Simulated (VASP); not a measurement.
# Br (R-3m) in VASP: a series of runs, part 2 of 2

VASP 6.6.1. The steps go on from the part before.

## 4. Relaxation of cell and atoms, PBE

File INCAR:

```
SYSTEM = Br
ALGO     = Normal         ! electronic algorithm
EDIFF    = 1E-6           ! SCF threshold, eV
EDIFFG   = -0.04          ! ionic threshold
ENCUT    = 600            ! plane-wave cutoff, eV
GGA      = PE             ! functional
IBRION   = 2              ! ionic algorithm
ISIF     = 3              ! what is computed and relaxed
ISMEAR   = 0              ! smearing method
LASPH    = .True.         ! aspherical terms in the spheres
LCHARG   = .False.        ! write CHGCAR
LREAL    = .False.        ! projectors in reciprocal space
LWAVE    = .False.        ! write WAVECAR
NELM     = 80             ! most SCF steps
NSW      = 90             ! ionic steps
PREC     = Accurate       ! precision mode
SIGMA    = 0.1            ! smearing width, eV
```

File KPOINTS:

```
k-points
0
Gamma
  3 3 3
  0 0 0
```

File POSCAR:

```
Br
1.0
    3.2038498000      1.8497435400      3.9669603300
   -3.2038498000      1.8497435400      3.9669603300
    0.0000000000     -3.6994870900      3.9669603300
Br
4
Direct
    0.1847729300      0.1847729300      0.1847729300
    0.8152270700      0.8152270700      0.8152270700
    0.5000000000      0.5000000000      0.5000000000
    0.0000000000      0.0000000000      0.0000000000
```

Potentials or basis: VASP PAW PBE potentials, release 64 (Br).

Run with:

```console
> cat potpaw_PBE.64/Br/POTCAR > POTCAR
> mpirun -np 1 vasp_std > vasp.out
```

OUTCAR:

```text
SYSTEM = Br
   EDIFF = 1E-6
   EDIFFG = -0.04
   ENCUT = 600
   GGA = PE
   IBRION = 2
   ISIF = 3
   ISMEAR = 0
   LASPH = .True.
   LREAL = .False.
   NELM = 80
   NSW = 90
   PREC = Accurate

 ion  position               nearest neighbor table
   1  0.185  0.185  0.185-   4 2.20
   2  0.815  0.815  0.815-   4 2.20
   3  0.500  0.500  0.500-
   4  0.000  0.000  0.000-   1 2.20   2 2.20

  LATTYP: Found a trigonal (rhomboedric) cell.
 ALAT       =     5.4242952505
 COS(alpha) =     0.3022695932

  Lattice vectors:

 A1 = (   3.2038498000,   1.8497435400,   3.9669603300)
 A2 = (  -3.2038498000,   1.8497435400,   3.9669603300)
 A3 = (   0.0000000000,  -3.6994870900,   3.9669603300)

Analysis of symmetry for initial positions (statically):
=====================================================================
 Subroutine PRICEL returns:
 Original cell was already a primitive cell.

 Routine SETGRP: Setting up the symmetry group for a
 trigonal (rhombohedral) supercell.

 Subroutine GETGRP returns: Found 12 space group operations
 (whereof 12 operations were pure point group operations)
 out of a pool of 12 trial point group operations.

The static configuration has the point symmetry D_3d.

Analysis of symmetry for dynamics (positions and initial velocities):
=====================================================================
 Subroutine PRICEL returns:
 Original cell was already a primitive cell.

 Routine SETGRP: Setting up the symmetry group for a
 trigonal (rhombohedral) supercell.

 Subroutine GETGRP returns: Found 12 space group operations
 (whereof 12 operations were pure point group operations)
 out of a pool of 12 trial point group operations.

The dynamic configuration has the point symmetry D_3d.

[... 114 lines left out ...]
 conjugate gradient relaxation of ions
 non-spin polarized calculation
 Gauss-broadening in eV      SIGMA  =   0.10
  energy-cutoff  :      600.00
  volume of cell :      141.06
 maximum number of plane-waves:      4723
 NGX is ok and might be reduce to    48

--------------------------------------- Ionic step        1  -------------------------------------------

 number of electron      27.9999998 magnetization

 Free energy of the ion-electron system (eV)
  ---------------------------------------------------
  ext. energy  EPLUGINS =         0.00000000
  ---------------------------------------------------
  free energy    TOTEN  =        -3.90869843 eV

  energy without entropy =       -3.85684874  energy(sigma->0) =       -3.88277358

------------------------ aborting loop because EDIFF is reached ----------------------------------------

  FORCE on cell =-STRESS in cart. coord.  units (eV):
  Direction    XX          YY          ZZ          XY          YZ          ZX
  --------------------------------------------------------------------------------------
  -------------------------------------------------------------------------------------
  Total       -0.4126045     -0.4126045     20.6776840      0.0000000     -0.0000000      0.0000000
  in kB       -4.6865344     -4.6865344    234.8657560      0.0000000     -0.0000002      0.0000000
  external PRESSURE =      75.1642291 kB  Pullay stress =       0.0000000 kB
[... 95 lines left out ...]
  FREE ENERGIE OF THE ION-ELECTRON SYSTEM (eV)
  ---------------------------------------------------
  free  energy   TOTEN  =        -5.0247028551 eV

  energy  without entropy=       -4.9630315908  energy(sigma->0) =       -4.99386722

 E-fermi :   0.2783     XC(G=0):  -8.0613

 val. band max:        0.2349797253   @ k =  -0.3333   0.3333   0.0000
 cond. band min:       0.4471902406   @ k =  -0.3333   0.3333   0.3333
 fundamental gap:      0.2122105153
 Fermi energy:         0.2783307143

 k-point     1 :       0.0000    0.0000    0.0000
  band No.  band energies     occupation
      1     -15.6921      2.00000
      2     -13.9083      2.00000
      3     -13.5333      2.00000
      4     -12.8413      2.00000
      5      -5.1407      2.00000
      6      -3.0747      2.00000
[... 103 lines left out ...]
      5      -4.5547      2.00000
      6      -4.1252      2.00000
[... 10 lines left out ...]
     17       7.9233      0.00000
     18       8.3160      0.00000

[... ionic steps 4 to 26 ...]

--------------------------------------- Ionic step       27  -------------------------------------------

 number of electron      28.0000002 magnetization

------------------------ aborting loop because EDIFF is reached ----------------------------------------
[... 71 lines left out ...]
--------------------------------------- Ionic step       29  -------------------------------------------

 number of electron      28.0000002 magnetization

 Free energy of the ion-electron system (eV)
  ---------------------------------------------------
  ext. energy  EPLUGINS =         0.00000000
  ---------------------------------------------------
  free energy    TOTEN  =        -5.46195122 eV

  energy without entropy =       -5.43356381  energy(sigma->0) =       -5.44775751

 E-fermi :  -0.6577     XC(G=0):  -7.3421

 val. band max:       -0.6705792356   @ k =  -0.3333   0.3333   0.0000
 cond. band min:      -0.5799289427   @ k =  -0.3333   0.3333   0.3333
 fundamental gap:      0.0906502928
 Fermi energy:        -0.6577482402

 k-point     1 :       0.0000    0.0000    0.0000
  band No.  band energies     occupation
      1     -16.5012      2.00000
      2     -14.8645      2.00000
      3     -14.4559      2.00000
      4     -13.7356      2.00000
      5      -5.9347      2.00000
      6      -3.7761      2.00000
[... 146 lines left out ...]
  FREE ENERGIE OF THE ION-ELECTRON SYSTEM (eV)
  ---------------------------------------------------
  free  energy   TOTEN  =        -5.4619512156 eV

  energy  without entropy=       -5.4335638091  energy(sigma->0) =       -5.44775751

 reached required accuracy - stopping structural energy minimisation
```

OSZICAR:

```text
N       E                     dE             d eps       ncg     rms          rms(c)
DAV:   1     0.205663127117E+03    0.20566E+03   -0.12561E+04   216   0.146E+03
DAV:   2     0.114274458292E+02   -0.19424E+03   -0.19249E+03   326   0.230E+02
DAV:   3    -0.430401024583E+01   -0.15731E+02   -0.15656E+02   268   0.764E+01
DAV:   4    -0.444596977033E+01   -0.14196E+00   -0.14187E+00   284   0.851E+00
[... 299 lines left out ...]
       N       E                     dE             d eps       ncg     rms          rms(c)
DAV:   1    -0.546244807015E+01   -0.95802E-03   -0.31970E-02   216   0.994E-01    0.136E-01
DAV:   2    -0.546208256358E+01    0.36551E-03   -0.12858E-03   216   0.221E-01    0.630E-02
DAV:   3    -0.546195136486E+01    0.13120E-03   -0.42480E-04   228   0.105E-01    0.388E-02
DAV:   4    -0.546195121558E+01    0.14928E-06   -0.44007E-06   230   0.142E-02
  29 F= -.54619512E+01 E0= -.54477575E+01  d E =-.461239E-03
```

It took 17 min on 1 thread of Intel Xeon 8259CL, shared host; peak memory 0.32 GiB.

Results:

- Free energy: -5.4620 eV
- Relaxed volume: 37.41 Å³/atom
- Relaxed cell: a = 6.270 Å, b = 6.270 Å, c = 6.270 Å, α = 53.95°, β = 53.95°, γ = 53.95°
- Space group after relaxing (to 0.1 Å): R-3m (No. 166)
- Energy gained by relaxing: 388.3 meV/atom
- Ionic steps: 29
- Pressure after relaxing: 0.1 GPa
- Largest force after relaxing: 0.037 eV/Å
- Band gap on the k mesh: zero (bands 14 and 15 overlap by 0.73 eV)

Forces on the atoms (eV/Å):
```
Br   0.000  0.000 -0.037
Br   0.000  0.000  0.037
Br   0.000  0.000  0.000
Br   0.000  0.000  0.000
```

Step by step:
```tsv
step	energy change (eV)	largest force (eV/Å)	pressure (GPa)	volume (Å³)
1	0.0000	4.6087	7.52	141.06
2	-0.0661	1.4305	-3.78	174.48
3	-1.1160	0.4255	-1.46	154.73
4	-1.1292	0.2604	-1.13	153.69
5	-1.1337	0.0693	-0.76	152.62
6	-1.1336	0.1124	-0.84	152.85
7	-1.1628	0.1198	-0.80	149.40
8	-1.2449	0.1404	-0.55	139.26
9	-1.2869	0.1906	1.36	119.86
10	-1.3023	0.1666	0.12	128.83
11	-1.3069	0.1738	0.40	126.22
12	-1.3225	0.4519	-0.06	126.76
13	-1.3226	0.4786	-0.10	126.81
14	-1.3326	0.4791	-0.04	126.89
15	-1.3603	0.4714	0.19	127.09
16	-1.3986	0.4111	0.82	127.31
17	-1.4350	0.2537	0.90	129.44
18	-1.4776	0.2263	1.31	134.84
19	-1.5014	0.1556	0.88	138.48
20	-1.5350	0.0173	-0.12	149.75
21	-1.5359	0.0486	-0.27	151.93
22	-1.5399	0.0756	-0.28	151.79
23	-1.5474	0.1526	-0.30	151.32
24	-1.5409	0.2910	-0.24	150.26
25	-1.5487	0.1849	-0.29	151.07
26	-1.5522	0.0998	-0.04	150.02
27	-1.5528	0.0471	0.12	149.39
28	-1.5528	0.0443	0.12	149.35
29	-1.5533	0.0366	0.15	149.66
```

Final structure:
```xyz
4
Lattice="2.8440 1.6420 5.3412 -2.8440 1.6420 5.3412 0.0000 -3.2840 5.3412" Properties=species:S:1:pos:R:3 pbc="T T T"
Br    0.0000    0.0000    2.5279
Br    0.0000    0.0000   13.4957
Br    0.0000    0.0000    8.0118
Br    0.0000    0.0000    0.0000
```

Caveat: the k points lie up to 0.44 Å⁻¹ apart in the final cell, too coarse for converged energies and pressures of a metal; a cell axis changed by over 15 % at a fixed basis, so the end point is rough.

## 5. Single point, PBE

This run uses another cell than the first one, of 39.26 Å³/atom.

File INCAR:

```
ALGO = Normal ; EDIFF = 1E-7
ENCUT = 520 ; GGA = PE
ISIF = 2 ; ISMEAR = 0
LASPH = True ; LCHARG = True
LELF = True ; LREAL = False
LVHAR = True ; LWAVE = False
NBANDS = 22 ; NELM = 80
PREC = Accurate ; SIGMA = 0.1
```

File KPOINTS:

```
k-points
0
Gamma
  6 6 6
```

File POSCAR:

```
Br
1.0
    2.8539478557      1.6477275627      5.5651106308
   -2.8539478557      1.6477275627      5.5651106308
    0.0000000000     -3.2954551255      5.5651106308
Br
4
Direct
    0.1511154192      0.1511154192      0.1511154192
    0.8488845808      0.8488845808      0.8488845808
    0.5000000000      0.5000000000      0.5000000000
    0.0000000000      0.0000000000      0.0000000000
```

Run with:

```console
> cat potpaw_PBE.64/Br/POTCAR > POTCAR
> mpirun -np 1 vasp_std > vasp.out
```

Wall time 4.3 min (1 thread of Intel Xeon 8259CL, shared host); peak memory 0.34 GiB.

Results (log left out):

- Free energy: -5.4459 eV
- Pressure: 0.0 GPa
- Largest force: 0.010 eV/Å
- Band gap on the k mesh: zero (bands 14 and 15 overlap by 0.95 eV)

Forces in eV/Å, atoms in the order of the input:
```
Br   0.000  0.000 -0.010
Br   0.000  0.000  0.010
Br   0.000  0.000  0.000
Br   0.000  0.000  0.000
```

Stress tensor (GPa, compression positive):
```
-0.05  0.00  0.00
 0.00 -0.05  0.00
 0.00  0.00  0.06
```

Levels at points of the mesh, in eV from the Fermi level:
| k point | band 11 | band 12 | band 13 | band 14 | band 15 | band 16 | band 17 | band 18 |
| --- | --- | --- | --- | --- | --- | --- | --- | --- |
| (0.00, 0.00, 0.00) | -1.58 | -1.56 | -0.99 | 0.71 | 0.71 | 1.84 | 5.35 | 7.75 |
| (0.50, 0.00, 0.00) | -1.13 | -1.09 | -0.41 | -0.25 | -0.24 | 1.84 | 7.38 | 7.62 |
| (0.50, 0.50, 0.00) | -1.54 | -0.88 | -0.86 | -0.18 | -0.13 | 1.94 | 6.60 | 7.49 |
| (0.50, 0.50, 0.50) | -1.22 | -1.22 | -0.80 | 0.45 | 0.45 | 1.98 | 6.31 | 8.02 |

## 6. The runs side by side

```tsv
task	cell	k mesh	cutoff (eV)	gap on the mesh (eV)	pressure (GPa)	largest force (eV/Å)
single point	a = 5.424 Å, angles 72.4°, 4 atoms, atomic positions A	3 × 3 × 3	520	none	7.5	4.61
single point	a = 6.468 Å, angles 52.4°, 4 atoms, atomic positions B	3 × 3 × 3	520	none	0.0	-
relaxation of cell and atoms	relaxed from a = 5.424 Å, angles 72.4°, 4 atoms, atomic positions A	3 × 3 × 3	600	none	0.1	0.04
single point	a = 6.468 Å, angles 52.4°, 4 atoms, atomic positions B	6 × 6 × 6	520	none	0.0	0.01
```

Alike in all rows: level PBE; potentials or basis VASP PAW PBE potentials, release 64 (Br); no spin polarisation; smearing gaussian 0.1 eV.

Caveats: some runs use coarse meshes; forces of over 1 eV/Å act on the atoms, so gaps and moduli don't describe the material at rest (at least some runs); a cell axis changed by over 15 % at a fixed basis, so the end point is rough (at least some runs).

Total energies depend on the potentials used, so only differences within one code and one set of settings carry meaning.

The gap in the log of VASP goes by the Fermi energy; the results here count the filled bands.